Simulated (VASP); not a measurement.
LiCl: single point with r2SCAN

LiCl:

```
Li Cl
1.0
     7.78837    0.00000    0.00000
    -3.89418    6.74492    0.00000
     0.00000    0.00000    6.22446
Li Cl
8 8
Direct
  0.15931 0.35662 0.98554
  0.30840 0.15656 0.48580
  0.15599 0.85375 0.99159
  0.32425 0.67844 0.50265
  0.67630 0.34218 0.99719
  0.84857 0.15977 0.50935
  0.67964 0.82487 0.01056
  0.83078 0.66523 0.48112
  0.16593 0.32888 0.38337
  0.33247 0.16966 0.88816
  0.15657 0.82485 0.37482
  0.32349 0.67124 0.87880
  0.66377 0.32722 0.37283
  0.84556 0.17068 0.88471
  0.67429 0.83421 0.36589
  0.84120 0.66594 0.87862
```

```
Program             : VASP 6.6.1
Task                : single point
Functional          : r2SCAN
Potentials or basis : VASP PAW PBE potentials, release 64 (Li_sv, Cl)
Cutoff              : 520 eV
k mesh              : 3 × 3 × 2
Occupations         : fermi-dirac, width 0.026 eV
Spin                : no spin polarisation
```

```
Largest force          : 0.588 eV/Å
Band gap on the k mesh : 6.65 eV
```

Forces in eV/Å, atoms in the order of the input:
```
Li   0.428 -0.242  0.275
Li   0.531  0.031  0.235
Li   0.402 -0.204  0.164
Li   0.347 -0.237 -0.010
Li  -0.070 -0.256  0.045
Li  -0.333  0.043 -0.124
Li  -0.310  0.165 -0.472
Li  -0.042 -0.280  0.161
Cl  -0.185  0.436 -0.216
Cl  -0.063  0.383 -0.281
Cl  -0.056  0.190 -0.094
Cl   0.196  0.457 -0.017
Cl   0.023 -0.069  0.214
Cl  -0.364 -0.338 -0.107
Cl  -0.246 -0.041  0.518
Cl  -0.259 -0.038 -0.291
```

Levels at points of the mesh, in eV from the valence-band top:
| k point | band 37 | band 38 | band 39 | band 40 | band 41 | band 42 | band 43 | band 44 |
| --- | --- | --- | --- | --- | --- | --- | --- | --- |
| (0.00, 0.00, 0.00) | -0.30 | -0.17 | -0.06 | 0.00 | 6.65 | 8.19 | 8.34 | 8.40 |
| (0.00, 0.00, 0.50) | -0.38 | -0.28 | -0.23 | -0.21 | 7.77 | 7.85 | 7.88 | 7.94 |

It took 11 min on 1 thread of Intel(R) Xeon(R) Platinum 8488C (Sapphire Rapids), with other jobs on the host, peak memory 0.49 GiB.

Caveat: the k points lie up to 0.50 Å⁻¹ apart; the atoms stand as in a frame of molecular dynamics; the structure was generated, so it needn't be the stable form of LiCl; the PAW data sets were made with another functional, which shifts forces and pressure a little.
